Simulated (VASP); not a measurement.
# Hg (Pm-3m) in VASP: notebook

Hg is run at these levels: revPBE; tasks: relaxation of cell and atoms, single point.

Everything below comes from runs of VASP 6.6.1. Logs are shortened: lines on timing, memory, paths and dates and some standing lists are left out, and cuts for length are marked.

**1. The cell of the first run**

It takes space group Pm-3m (No. 221, cubic). Conventional cell: a = 2.921 Å, b = 2.921 Å, c = 2.921 Å, α = 90.00°, β = 90.00°, γ = 90.00°. Within 3.8 Å of Hg (site symmetry m-3m) lie 6 Hg at 2.92 Å.

**2. Relaxation of cell and atoms, revPBE**

File INCAR:

```
SYSTEM = Hg
PREC = Accurate ; ENCUT = 550
EDIFF = 1E-7 ; ISMEAR = -1
SIGMA = 0.1 ; LREAL = .False.
LASPH = .True. ; NELM = 120
ALGO = Normal ; ISIF = 3
LWAVE = .False. ; LCHARG = .False.
GGA = RE ; IBRION = 2
NSW = 80 ; EDIFFG = -0.01
GGA_COMPAT = .False. ; NELMIN = 4
```

File KPOINTS:

```
Automatic mesh
0
Gamma
  11 11 11
  0 0 0
```

File POSCAR:

```
Hg
1.0
    2.9208326038      0.0000000000      0.0000000000
    0.0000000000      2.9208326038      0.0000000000
    0.0000000000      0.0000000000      2.9208326038
Hg
1
Direct
    0.0000000000      0.0000000000      0.0000000000
```

Potentials or basis: VASP PAW PBE potentials, release 64 (Hg_sv_GW).

Command:

```console
cat potpaw_PBE.64/Hg_sv_GW/POTCAR > POTCAR
mpirun -np 1 vasp_std > vasp.out
```

OUTCAR:

```text
SYSTEM = Hg
   PREC = Accurate
   ENCUT = 550
   EDIFF = 1E-7
   ISMEAR = -1
   LREAL = .False.
   LASPH = .True.
   NELM = 120
   ISIF = 3
   GGA = RE
   IBRION = 2
   NSW = 80
   EDIFFG = -0.01
   NELMIN = 4

 ion  position               nearest neighbor table
   1  0.000  0.000  0.000-

  LATTYP: Found a simple cubic cell.
 ALAT       =     2.9208326038

  Lattice vectors:

 A1 = (   2.9208326038,   0.0000000000,   0.0000000000)
 A2 = (   0.0000000000,   2.9208326038,   0.0000000000)
 A3 = (   0.0000000000,   0.0000000000,   2.9208326038)

Analysis of symmetry for initial positions (statically):
=====================================================================
 Subroutine PRICEL returns:
 Original cell was already a primitive cell.

 Routine SETGRP: Setting up the symmetry group for a
 simple cubic supercell.

 Subroutine GETGRP returns: Found 48 space group operations
 (whereof 48 operations were pure point group operations)
 out of a pool of 48 trial point group operations.

The static configuration has the point symmetry O_h .

Analysis of symmetry for dynamics (positions and initial velocities):
=====================================================================
 Subroutine PRICEL returns:
 Original cell was already a primitive cell.

 Routine SETGRP: Setting up the symmetry group for a
 simple cubic supercell.

 Subroutine GETGRP returns: Found 48 space group operations
 (whereof 48 operations were pure point group operations)
 out of a pool of 48 trial point group operations.

The dynamic configuration has the point symmetry O_h .

 Subroutine INISYM returns: Found 48 space group operations
 (whereof 48 operations are pure point group operations),
 and found     1 'primitive' translations

----------------------------------------------------------------------------------------

                                     Primitive cell

  volume of cell :      24.9184

  direct lattice vectors                    reciprocal lattice vectors
     2.920832604  0.000000000  0.000000000     0.342368131  0.000000000  0.000000000
     0.000000000  2.920832604  0.000000000     0.000000000  0.342368131  0.000000000
     0.000000000  0.000000000  2.920832604     0.000000000  0.000000000  0.342368131

  length of vectors
     2.920832604  2.920832604  2.920832604     0.342368131  0.342368131  0.342368131

  position of ions in fractional coordinates (direct lattice)
     0.000000000  0.000000000  0.000000000

  ion indices of the primitive-cell ions
   primitive index   ion index
                 1           1

----------------------------------------------------------------------------------------

 KPOINTS: Automatic mesh

Automatic generation of k-mesh.
 Grid dimensions read from file:
 generate k-points for:   11   11   11

 Generating k-lattice:

  Cartesian coordinates                     Fractional coordinates (reciprocal lattice)
     0.031124376  0.000000000  0.000000000     0.090909091  0.000000000  0.000000000
     0.000000000  0.031124376  0.000000000     0.000000000  0.090909091  0.000000000
     0.000000000  0.000000000  0.031124376     0.000000000  0.000000000  0.090909091

  Length of vectors
     0.031124376  0.031124376  0.031124376

  Shift w.r.t. Gamma in fractional coordinates (k-lattice)
     0.000000000  0.000000000  0.000000000

 Subroutine IBZKPT returns following result:
 ===========================================

 Found     56 irreducible k-points:

 Following reciprocal coordinates:
            Coordinates               Weight
  0.000000  0.000000  0.000000      1.000000
  0.090909  0.000000  0.000000      6.000000
  0.181818  0.000000  0.000000      6.000000
  0.272727  0.000000  0.000000      6.000000
  0.363636  0.000000  0.000000      6.000000
  0.454545  0.000000  0.000000      6.000000
[... 16 lines left out ...]
  0.181818  0.090909  0.090909     24.000000
  0.272727  0.090909  0.090909     24.000000
 [... further k-points ...]
   k-points           NKPTS =     56   k-points in BZ     NKDIM =     56   number of bands    NBANDS=     14
   number of dos      NEDOS =    301   number of ions     NIONS =      1
   total plane-waves  NPLWV =  13824
   dimension x,y,z NGX =    24 NGY =   24 NGZ =   24
   dimension x,y,z NGXF=    48 NGYF=   48 NGZF=   48
   ions per type =               1
   NGX,Y,Z   is equivalent  to a cutoff of  13.66, 13.66, 13.66 a.u.
   NGXF,Y,Z  is equivalent  to a cutoff of  27.32, 27.32, 27.32 a.u.
 SYSTEM =  Hg
   PREC   = accura    normal or accurate (medium, high low for compatibility)
   ISTART =      0    job   : 0-new  1-cont  2-samecut
   ICHARG =      2    charge: 1-file 2-atom 10-const
   ISPIN  =      1    spin polarized calculation?
   LNONCOLLINEAR =      F non collinear calculations
   LSORBIT =      F    spin-orbit coupling
   LASPH  =      T    aspherical Exc in radial PAW
   ENCUT  =  550.0 eV  40.42 Ry    6.36 a.u.   5.59  5.59  5.59*2*pi/ulx,y,z
   NELM   =    120;   NELMIN=  4; NELMDL= -5     # of ELM steps
   EDIFF  = 0.1E-06   stopping-criterion for ELM
   LREAL  =      F    real-space projection
   EDIFFG = -.1E-01   stopping-criterion for IOM
   NSW    =     80    number of steps for IOM
   IBRION =      2    ionic relax: 0-MD 1-quasi-New 2-CG
   NFREE  =      1    steps in history (QN), initial steepest desc. (CG)
   ISIF   =      3    stress and relaxation
   ISYM   =      2    0-nonsym 1-usesym 2-fastsym
   POTIM  = 0.5000    time-step for ionic-motion
   TEBEG  =    0.0;   TEEND  =   0.0 temperature during run
   PSTRESS=    0.0 pullay stress
   NELECT =      20.0000    total number of electrons
   NUPDOWN=      -1.0000    fix difference up-down
   EMIN   =  10.00;   EMAX   =-10.00  energy-range for DOS
   EFERMI =   0.00;   METHOD = LEGACY
   ISMEAR =    -1;   SIGMA  =   0.10  broadening in eV -4-tet -1-fermi 0-gaus
   EFERMI_NEDOS =   21; number of points for ismear=-14 and -15
   IALGO  =     38    algorithm
   IMIX   =      4    mixing-type and parameters
     AMIX     =   0.40;   BMIX     =  1.00
     AMIX_MAG =   1.60;   BMIX_MAG =  1.00
  volume/ion in A,a.u.               =      24.92       168.16
  Fermi-wavevector in a.u.,A,eV,Ry     =   1.521405  2.875038 31.493039  2.314673
  Thomas-Fermi vector in A             =   2.630125
   LORBIT       =      0    0 simple, 1 ext, 2 COOP (PROOUT), +10 PAW based schemes
   GGA     = RE    functional components
   LHFCALC =     F    Hartree Fock is set to
   AEXX    =    0.0000 exact exchange contribution
   IVDW    =     0    specifies the selected vdW correction
   LEPSILON=     F    determine dielectric tensor
   LRPA    =     F    only Hartree local field effects (RPA)
 conjugate gradient relaxation of ions
 non-spin polarized calculation
  energy-cutoff  :      550.00
  volume of cell :       24.92
 maximum number of plane-waves:       740
 NGX is ok and might be reduce to    24

--------------------------------------- Ionic step        1  -------------------------------------------

 number of electron      20.0000002 magnetization

 Free energy of the ion-electron system (eV)
  ---------------------------------------------------
  ext. energy  EPLUGINS =         0.00000000
  ---------------------------------------------------
  free energy    TOTEN  =         0.28935236 eV

  energy without entropy =        0.29828235  energy(sigma->0) =        0.29381735

 E-fermi :   5.6163     XC(G=0): -10.7896

 val. band max:        5.4818682862   @ k =   0.4545   0.4545   0.0000
 cond. band min:       5.6313666023   @ k =   0.4545   0.4545   0.0909
 fundamental gap:      0.1494983161
 Fermi energy:         5.6163448298

 k-point     1 :       0.0000    0.0000    0.0000
  band No.  band energies     occupation
      1    -109.4875      2.00000
      2     -57.8167      2.00000
      3     -57.8167      2.00000
      4     -57.8167      2.00000
      5      -3.2567      2.00000
      6      -2.7721      2.00000
      7      -2.7721      2.00000
      8      -0.3412      2.00000
      9      -0.3412      2.00000
     10      -0.3412      2.00000
     11      15.9842      0.00000
     12      15.9842      0.00000
     13      15.9842      0.00000
     14      19.8951      0.00000

 k-point     2 :       0.0909    0.0000    0.0000
  band No.  band energies     occupation
      1    -109.4873      2.00000
      2     -57.8220      2.00000
      3     -57.8162      2.00000
      4     -57.8162      2.00000
      5      -3.1066      2.00000
      6      -2.7558      2.00000
      7      -2.6485      2.00000
      8      -0.4078      2.00000
      9      -0.4078      2.00000
     10      -0.3356      2.00000
[... 470 lines left out ...]
 POSITION                                       TOTAL-FORCE (eV/Angst)
 -----------------------------------------------------------------------------------
      0.00000      0.00000      0.00000         0.000000      0.000000      0.000000
 -----------------------------------------------------------------------------------
    total drift:                               -0.000000      0.000000     -0.000000

  FREE ENERGIE OF THE ION-ELECTRON SYSTEM (eV)
  ---------------------------------------------------
  free  energy   TOTEN  =         0.1943453170 eV

  energy  without entropy=        0.2051951762  energy(sigma->0) =        0.19977025

--------------------------------------- Ionic step        4  -------------------------------------------

 number of electron      19.9999996 magnetization

 Free energy of the ion-electron system (eV)
  ---------------------------------------------------
  ext. energy  EPLUGINS =         0.00000000
  ---------------------------------------------------
  free energy    TOTEN  =         0.19418167 eV

  energy without entropy =        0.20512823  energy(sigma->0) =        0.19965495

 E-fermi :   3.8240     XC(G=0):  -9.6539

 val. band max:        3.7365158799   @ k =   0.4545   0.1818   0.0000
 cond. band min:       3.9093696362   @ k =   0.4545   0.1818   0.0909
 fundamental gap:      0.1728537562
 Fermi energy:         3.8240180432

 k-point     1 :       0.0000    0.0000    0.0000
  band No.  band energies     occupation
      1    -110.8844      2.00000
      2     -59.2375      2.00000
      3     -59.2375      2.00000
      4     -59.2375      2.00000
      5      -3.7219      2.00000
      6      -3.7034      2.00000
      7      -3.7034      2.00000
      8      -2.0434      2.00000
      9      -2.0434      2.00000
     10      -2.0434      2.00000
     11      13.2323      0.00000
     12      13.2323      0.00000
     13      13.2323      0.00000
     14      16.4482      0.00000

 k-point     2 :       0.0909    0.0000    0.0000
  band No.  band energies     occupation
      1    -110.8843      2.00000
      2     -59.2398      2.00000
      3     -59.2373      2.00000
      4     -59.2373      2.00000
      5      -3.6926      2.00000
      6      -3.6814      2.00000
      7      -3.5252      2.00000
      8      -2.0868      2.00000
      9      -2.0868      2.00000
     10      -2.0397      2.00000
[... 400 lines left out ...]
 POSITION                                       TOTAL-FORCE (eV/Angst)
 -----------------------------------------------------------------------------------
      0.00000      0.00000      0.00000        -0.000000      0.000000      0.000000
 -----------------------------------------------------------------------------------
    total drift:                                0.000000     -0.000000     -0.000000

  FREE ENERGIE OF THE ION-ELECTRON SYSTEM (eV)
  ---------------------------------------------------
  free  energy   TOTEN  =         0.1941816671 eV

  energy  without entropy=        0.2051282275  energy(sigma->0) =        0.19965495

 reached required accuracy - stopping structural energy minimisation
```

Wall time 84 s (1 thread of AMD EPYC 7R43 (Zen 3), shared host); peak memory 0.13 GiB.

Results:

```yaml
Free_energy: 0.1942 eV
Relaxed_volume: 30.23 Å³/atom
Relaxed_cell: a = 3.115 Å, b = 3.115 Å, c = 3.115 Å, α = 90.00°, β = 90.00°, γ = 90.00°
Space_group_after_relaxing_to_0.1_Å: Pm-3m (No. 221)
Energy_gained_by_relaxing: 95.2 meV/atom
Ionic_steps: 4
Pressure_after_relaxing: 0.0 GPa
Band_gap_on_the_k_mesh: zero (bands 10 and 11 overlap by 3.15 eV)
```

Step by step:
| step | energy change (eV) | largest force (eV/Å) | pressure (GPa) | volume (Å³) |
| --- | --- | --- | --- | --- |
| 1 | 0.0000 | 0.0000 | 7.48 | 24.92 |
| 2 | -0.0936 | 0.0000 | 0.60 | 29.35 |
| 3 | -0.0950 | 0.0000 | -0.17 | 30.49 |
| 4 | -0.0952 | 0.0000 | -0.02 | 30.23 |

Final structure:
```
CELL_PARAMETERS angstrom
3.11505 0.00000 0.00000
0.00000 3.11505 0.00000
0.00000 0.00000 3.11505
ATOMIC_POSITIONS crystal
Hg 0.00000 0.00000 0.00000
```

Caveat: the volume moved by over 15 % at a fixed basis, so the end points are rough; the PAW data sets were made with another functional, which shifts forces and pressure a little; spin-orbit coupling is left out, which moves the levels of the heavy elements.

**3. Single point, revPBE (132.00 Å³/atom)**

This run uses another cell than the first one, of 132.00 Å³/atom.

File INCAR:

```
SYSTEM = Hg
ALGO = Normal
EDIFF = 1E-6
ENCUT = 500
GGA = RE
GGA_COMPAT = .FALSE.
ISIF = 2
ISMEAR = -1
LASPH = .TRUE.
LCHARG = .FALSE.
LREAL = .FALSE.
LWAVE = .FALSE.
NBANDS = 12
NELM = 120
PREC = Accurate
SIGMA = 0.1
```

File KPOINTS:

```
k-points
0
G
  7 7 7
  0 0 0
```

File POSCAR:

```
Hg
1.0
    5.0916294003      0.0000000000      0.0000000000
    0.0000000000      5.0916294003      0.0000000000
    0.0000000000      0.0000000000      5.0916294003
Hg
1
Direct
    0.0000000000      0.0000000000      0.0000000000
```

Potentials or basis: VASP PAW PBE potentials, release 64 (Hg).

Command:

```console
cat potpaw_PBE.64/Hg/POTCAR > POTCAR
mpirun -np 1 vasp_std > vasp.out
```

Wall time 17 s (1 thread of Intel Xeon 8481C, shared host); peak memory 0.25 GiB.

It converged, with:

| Quantity | Value |
| --- | --- |
| Free energy | -0.0119 eV |
| Pressure | 0.0 GPa |
| Band gap on the k mesh | 4.28 eV (least direct gap 4.77 eV) |

Levels at points of the mesh, in eV from the valence-band top:
```tsv
k point	band 4	band 5	band 6	band 7	band 8	band 9
(0.00, 0.00, 0.00)	-3.43	-3.43	-0.78	6.75	6.75	6.75
```

Caveat: the nearest neighbours stand farther apart than a usual bond; the PAW data sets were made with another functional, which shifts forces and pressure a little; spin-orbit coupling is left out, which moves the levels of the heavy elements; an odd mesh through Γ misses points on the zone boundary, where band edges can lie.

The gap in the log of VASP goes by the Fermi energy; the results here count the filled bands.